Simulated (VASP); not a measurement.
Set up this calculation in VASP 6.6.1, as the native input.

| Property | Result |
| --- | --- |
| Task | single point |
| Functional | HSE06 |
| Potentials or basis | VASP PAW PBE potentials, release 64 (Hg, Te) |
| Cutoff | 520 eV |
| k mesh | 4 × 4 × 4 |
| Occupations | fermi-dirac, width 0.05 eV |
| Spin | no spin polarisation |
| Dipole correction | no |
| Grid for exact exchange (PRECFOCK) | Normal |
| Further INCAR settings | ALGO = Normal; EDIFF = 1e-06; NBANDS = 16 |
| Share of exact exchange | 0.25 |
| Screening parameter | 0.2079 1/Å |

The system is HgTe.

```
Hg Te
1.0
     0.00000    3.21450    3.21450
     3.21450    0.00000    3.21450
     3.21450    3.21450    0.00000
Hg Te
1 1
Direct
  0.00000 0.00000 0.00000
  0.75000 0.75000 0.75000
```

These files were run (other wordings do the same):

POSCAR

```
HgTe
1.0
    0.0000000000      3.2145000000      3.2145000000
    3.2145000000      0.0000000000      3.2145000000
    3.2145000000      3.2145000000      0.0000000000
Hg Te
1 1
Direct
    0.0000000000      0.0000000000      0.0000000000
    0.7500000000      0.7500000000      0.7500000000
```

INCAR.step1

```
SYSTEM = HgTe
ALGO     = Normal         ! electronic algorithm
EDIFF    = 1E-5           ! SCF threshold, eV
ENCUT    = 520            ! plane-wave cutoff, eV
GGA      = PE             ! functional
ISIF     = 2              ! what is computed and relaxed
ISMEAR   = -1             ! smearing method
LASPH    = .True.         ! aspherical terms in the spheres
LREAL    = .False.        ! projectors in reciprocal space
LWAVE    = .True.         ! write WAVECAR
NBANDS   = 16             ! bands
NELM     = 60             ! most SCF steps
PREC     = Accurate       ! precision mode
SIGMA    = 0.05           ! smearing width, eV
```

INCAR.step2

```
SYSTEM = HgTe
ALGO     = Normal         ! electronic algorithm
EDIFF    = 1E-6           ! SCF threshold, eV
ENCUT    = 520            ! plane-wave cutoff, eV
GGA      = PE             ! functional
HFSCREEN = 0.2079         ! screening, 1/A
ISIF     = 2              ! what is computed and relaxed
ISMEAR   = -1             ! smearing method
ISTART   = 1            
LASPH    = .True.         ! aspherical terms in the spheres
LCHARG   = .True.         ! write CHGCAR
LELF     = .True.         ! ELF
LHFCALC  = .True.         ! exact exchange
LREAL    = .False.        ! projectors in reciprocal space
LVHAR    = .True.       
LWAVE    = .False.        ! write WAVECAR
NBANDS   = 16             ! bands
NELM     = 60             ! most SCF steps
PREC     = Accurate       ! precision mode
PRECFOCK = Normal       
SIGMA    = 0.05           ! smearing width, eV
```

KPOINTS

```
k-points
0
Gamma
  4 4 4
  0 0 0
```

Potentials or basis: VASP PAW PBE potentials, release 64 (Hg, Te).

Command:

```bash
$ cat potpaw_PBE.64/Hg/POTCAR potpaw_PBE.64/Te/POTCAR > POTCAR
$ cp INCAR.step1 INCAR
$ mpirun -np 1 vasp_std > vasp.out
$ cp INCAR.step2 INCAR
$ mpirun -np 1 vasp_std > vasp.out
```

It gave:

```json
{"Pressure": "3.4 GPa", "Band gap on the k mesh": "zero (filled and empty bands touch)"}
```

Caveat: the k points lie up to 0.42 Å⁻¹ apart; the PAW data sets were made with another functional, which shifts forces and pressure a little; spin-orbit coupling is left out, which moves the levels of the heavy elements.

Run time: 13 min on 1 thread of Intel(R) Xeon(R) Platinum 8259CL CPU @ 2.50GHz (Skylake/Cascade Lake), with other jobs on the host, peak memory 0.31 GiB.
